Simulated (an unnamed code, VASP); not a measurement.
# One calculation of Sr, two programs

```
CELL_PARAMETERS angstrom
0.00000 3.06250 3.06250
3.06250 0.00000 3.06250
3.06250 3.06250 0.00000
ATOMIC_POSITIONS crystal
Sr 0.00000 0.00000 0.00000
```

Alike in both runs: task single point; functional PBE0; k mesh 4 × 4 × 4; occupations fermi-dirac, width 0.05 eV; no spin polarisation.

|  | VASP | unnamed code |
| --- | --- | --- |
| version | VASP 6.6.1 | unnamed code |
| potentials or method | VASP PAW PBE potentials, release 64 (Sr_sv) | unnamed-code PAW |
| plane-wave cutoff (eV) | 520 | 420 |
| valence electrons in the cell | 10 | 10 |

|  | VASP | unnamed code | unnamed code less VASP |
| --- | --- | --- | --- |
| gap on the k mesh at the Fermi level (eV) | none | none | - |
| pressure (GPa) | 0.1 | 0.1 | +0.05 |

A gap of «none» marks a metal or a gap that the smearing closes.

The k mesh is coarse, so the values compare programs but aren't converged.

Time and hardware:

|  | VASP | unnamed code |
| --- | --- | --- |
| wall time | not given | 19 s |
| run on | 1 core | 2 threads |
| processor | Intel Xeon Platinum 8488C (Sapphire Rapids) | AMD EPYC 7R13 (Zen 3) |
| GPUs | none | 1 NVIDIA H100 GPU |
| launch command | `mpirun -np 1 vasp_std > vasp.out` | not recorded |

Each run was timed once on a host shared with other jobs, which can slow it. A time includes anything else that the run computed. The unnamed code was a development build. These times show the scale of the cost.
